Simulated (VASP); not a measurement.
# GaAs: single point with PBE

**Measured values to compare with.**

“Evidence of valence band perturbations in GaAsN/GaAs(001): A combined variable-angle spectroscopic ellipsometry and modulated photoreflectance investigation”, 2008, arxiv:0805.2212 reports, for a bulk crystal of GaAs at 300 K: band gap 1.412 ± 0.01 eV (direct).

Crystal: GaAs.

```
Ga As
1.0
     0.00000    2.87371    2.87371
     2.87371    0.00000    2.87371
     2.87371    2.87371    0.00000
Ga As
1 1
Direct
  0.00000 0.00000 0.00000
  0.25000 0.25000 0.25000
```

```yaml
Program: VASP 6.6.1
Task: single point
Functional: PBE
Potentials_or_basis: VASP PAW PBE potentials, release 64 (Ga_d, As)
Cutoff: 500 eV
k_mesh: 10 × 10 × 10
Occupations: gaussian, width 0.01 eV
Spin: no spin polarisation
Dipole_correction: no
Further_INCAR_settings: ALGO = Normal; EDIFF = 1e-06; NBANDS = 16
```

The pressure is 0.1 GPa and the band gap on the k mesh is 0.16 eV.

Levels at points of the mesh, in eV from the valence-band top:
| k point | band 7 | band 8 | band 9 | band 10 | band 11 | band 12 |
| --- | --- | --- | --- | --- | --- | --- |
| (0.00, 0.00, 0.00) | 0.00 | 0.00 | 0.00 | 0.16 | 3.72 | 3.72 |
| (0.50, 0.00, 0.00) | -6.38 | -1.07 | -1.07 | 0.87 | 4.62 | 4.62 |
| (0.50, 0.50, 0.00) | -6.59 | -2.51 | -2.51 | 1.55 | 1.68 | 9.78 |

Run time: 59 s on 1 thread of Intel Xeon 8259CL, with other jobs on the host, peak memory 0.19 GiB.

A measured gap of GaAs is 1.412 eV (direct; 300 K; “Evidence of valence band perturbations in GaAsN/GaAs(001): A combined variable-angle spectroscopic ellipsometry and modulated photoreflectance investigation”, 2008, arxiv:0805.2212); the calculated 0.16 eV misses it by -1.26 eV. So large a miss can be the level of theory's own, or it may mean another phase, state or a wrong row. 3 values of this kind are on record (1.412 to 1.51 eV); this one was drawn at random among those near their median, those with a stated uncertainty first. Spin-orbit coupling on As, Ga is left out. The value is that of PBE, without temperature or zero-point motion. Semilocal functionals fall short of measured gaps as a rule.

Caveat: semilocal functionals underestimate gaps, and a narrow one can read as zero.
